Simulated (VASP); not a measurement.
Write the native input for VASP 6.6.1 that does the following.

| Property | Result |
| --- | --- |
| Task | single point |
| Functional | PBE |
| Potentials or basis | VASP PAW PBE potentials, release 64 (C, Br) |
| Cutoff | 520 eV |
| k mesh | 8 × 8 × 5 |
| Occupations | fermi-dirac, width 0.1 eV |
| Spin | no spin polarisation |
| Dipole correction | no |
| k mesh for the DOS | 12 × 12 × 8 |
| Occupations for the DOS | tetrahedron |
| Further INCAR settings | ALGO = Normal; EDIFF = 1e-06; NBANDS = 16 |

CBr2:

```
C Br
1.0
     3.81616    0.00000    0.00000
    -1.90808    3.30490    0.00000
     0.00000    0.00000    5.84530
C Br
1 2
Direct
  0.00000 0.00000 0.00000
  0.33333 0.66667 0.26500
  0.66667 0.33333 0.73500
```

One way to write it, as run:

POSCAR

```
CBr2
1.0
    3.8161620000      0.0000000000      0.0000000000
   -1.9080810000      3.3048970000      0.0000000000
    0.0000000000      0.0000000000      5.8453050000
C Br
1 2
Direct
    0.0000000000      0.0000000000      0.0000000000
    0.3333300000      0.6666700000      0.2650000000
    0.6666700000      0.3333300000      0.7350000000
```

INCAR.step1

```
SYSTEM = CBr2
ALGO = Normal ; EDIFF = 1E-6
ENCUT = 520 ; GGA = PE
GGA_COMPAT = .FALSE. ; ISIF = 2
ISMEAR = -1 ; LASPH = .TRUE.
LCHARG = .TRUE. ; LORBIT = 11
LREAL = .FALSE. ; LWAVE = .FALSE.
NBANDS = 16 ; NEDOS = 2001
NELM = 120 ; PREC = Accurate
SIGMA = 0.1
```

KPOINTS.step1

```
k-points
0
G
  8 8 5
  0 0 0
```

INCAR.step2

```
SYSTEM = CBr2
ALGO = Normal ; EDIFF = 1E-6
ENCUT = 520 ; GGA = PE
GGA_COMPAT = .FALSE. ; ICHARG = 11
ISIF = 2 ; ISMEAR = -5
LASPH = .TRUE. ; LCHARG = .FALSE.
LORBIT = 10 ; LREAL = .FALSE.
LWAVE = .FALSE. ; NBANDS = 16
NEDOS = 1001 ; NELM = 120
PREC = Accurate ; SIGMA = 0.1
```

KPOINTS.step2

```
k-points
0
G
  12 12 8
  0 0 0
```

Potentials or basis: VASP PAW PBE potentials, release 64 (C, Br).

Run with:

```sh
$ cat potpaw_PBE.64/C/POTCAR potpaw_PBE.64/Br/POTCAR > POTCAR
$ cp INCAR.step1 INCAR
$ cp KPOINTS.step1 KPOINTS
$ mpirun -np 1 vasp_std > vasp.out
$ cp INCAR.step2 INCAR
$ cp KPOINTS.step2 KPOINTS
$ mpirun -np 1 vasp_std > vasp.out
```

Results of the run:

```yaml
Valence_electrons_inside_the_program's_atomic_spheres: C 1.91; Br 4.71
```

It took 3.7 min on 1 thread of Intel Xeon 8481C, on a shared host, peak memory 0.44 GiB.
